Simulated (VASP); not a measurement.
Si3Ge: single point with PBE

Si3Ge:

```
Si Ge
1.0
     0.00000    3.17411    3.17411
     3.17411    0.00000    3.17411
     3.17411    3.17411    0.00000
Si Ge
3 1
Direct
  0.25000 0.25000 0.25000
  0.75000 0.75000 0.75000
  0.50000 0.50000 0.50000
  0.00000 0.00000 0.00000
```

The cell was generated, and may not be a known phase.

```
Program             : VASP 6.6.1
Task                : single point
Functional          : PBE
Potentials or basis : VASP PAW PBE potentials, release 64 (Si, Ge_d)
Cutoff              : 500 eV
k mesh              : 4 × 4 × 4
Occupations         : gaussian, width 0.1 eV
Spin                : no spin polarisation
```

* Pressure: -0.2 GPa
* Band gap on the k mesh: zero (bands 13 and 14 overlap by 5.23 eV)

Levels at points of the mesh, in eV from the Fermi level:
```
           k point  band 11  band 12  band 13  band 14  band 15  band 16
(0.00, 0.00, 0.00)    -2.31    -2.14    -2.14    -2.14    -0.23    -0.23
(0.50, 0.00, 0.00)    -3.23    -3.11    -3.11     2.29     2.53     3.61
(0.50, 0.50, 0.00)    -5.79     3.09     3.09     3.16     3.16     4.18
```

Wall time 14 s on 1 thread of Intel Xeon 8481C, with other jobs on the host, peak memory 0.2 GiB.

Caveat: the k points lie up to 0.43 Å⁻¹ apart, too coarse for converged energies and pressures of a metal.
